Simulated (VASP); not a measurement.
CoSn3: single point with PBEsol

Crystal: CoSn3.

```
CELL_PARAMETERS angstrom
7.99137 -2.97090 0.00000
7.99137 2.97090 0.00000
0.00000 0.00000 5.97862
ATOMIC_POSITIONS crystal
Co 0.41849 0.41849 0.00000
Co 0.91849 0.91849 0.50000
Co 0.58151 0.58151 0.00000
Co 0.08151 0.08151 0.50000
Sn 0.83612 0.16388 0.16411
Sn 0.33612 0.66388 0.33589
Sn 0.66388 0.33612 0.66411
Sn 0.16388 0.83612 0.83589
Sn 0.01121 0.65438 0.17375
Sn 0.51121 0.15438 0.32625
Sn 0.15438 0.51121 0.67375
Sn 0.65438 0.01121 0.82625
Sn 0.34562 0.98879 0.17375
Sn 0.84562 0.48879 0.32625
Sn 0.48879 0.84562 0.67375
Sn 0.98879 0.34562 0.82625
```

| Item | Value |
| --- | --- |
| Program | VASP 6.6.1 |
| Task | single point |
| Functional | PBEsol |
| Potentials or basis | VASP PAW PBE potentials, release 64 (Co, Sn_d) |
| Cutoff | 520 eV |
| k mesh | 6 × 6 × 6 |
| Occupations | gaussian, width 0.1 eV |
| Spin | no spin polarisation |

```yaml
Pressure: 15.8 GPa
Largest_force: 0.007 eV/Å
Band_gap_on_the_k_mesh: zero (bands 102 and 103 overlap by 0.64 eV)
```

Forces on the atoms (eV/Å):
```
Co  -0.007  0.000  0.000
Co  -0.007  0.000  0.000
Co   0.007  0.000  0.000
Co   0.007  0.000  0.000
Sn   0.000  0.003 -0.001
Sn   0.000  0.003  0.001
Sn   0.000 -0.003 -0.001
Sn   0.000 -0.003  0.001
Sn  -0.003  0.001 -0.001
Sn  -0.003  0.001  0.001
Sn  -0.003 -0.001 -0.001
Sn  -0.003 -0.001  0.001
Sn   0.003  0.001 -0.001
Sn   0.003  0.001  0.001
Sn   0.003 -0.001 -0.001
Sn   0.003 -0.001  0.001
```

Stress tensor (GPa, compression positive):
```
15.76  0.00  0.00
 0.00 15.85  0.00
 0.00  0.00 15.78
```

Levels at points of the mesh, in eV from the Fermi level:
| k point | band 98 | band 99 | band 100 | band 101 | band 102 | band 103 | band 104 | band 105 | band 106 | band 107 |
| --- | --- | --- | --- | --- | --- | --- | --- | --- | --- | --- |
| (0.00, 0.00, 0.00) | -1.01 | -0.90 | -0.57 | -0.46 | -0.42 | -0.29 | 0.41 | 0.81 | 0.84 | 0.91 |
| (0.50, 0.00, 0.00) | -0.65 | -0.51 | -0.51 | -0.46 | -0.46 | 0.30 | 0.30 | 1.39 | 1.39 | 1.98 |
| (0.50, 0.50, 0.00) | -1.00 | -0.89 | -0.43 | 0.14 | 0.15 | 0.37 | 0.81 | 0.87 | 0.89 | 0.99 |
| (0.00, 0.00, 0.50) | -0.74 | -0.64 | -0.64 | -0.33 | -0.33 | 0.10 | 0.10 | 0.54 | 0.54 | 1.40 |
| (0.50, 0.00, 0.50) | -1.08 | -0.33 | -0.33 | -0.25 | -0.25 | 0.83 | 0.83 | 1.45 | 1.45 | 1.74 |
| (0.50, 0.50, 0.50) | -0.60 | -0.58 | -0.58 | -0.37 | -0.37 | -0.07 | -0.07 | 2.56 | 2.56 | 3.02 |

Wall time 41 min on 4 MPI ranks on Intel(R) Xeon(R) Platinum 8259CL CPU @ 2.50GHz (Skylake/Cascade Lake) (shared host), peak memory 1.2 GiB a rank.

Caveat: the cell stands under pressure; the PAW data sets were made with another functional, which shifts forces and pressure a little; spin-orbit coupling is left out, which moves the levels of the heavy elements; the run has no spin polarisation. Spin polarisation is off, so any magnetic state and its effect on volume and gap are missing.
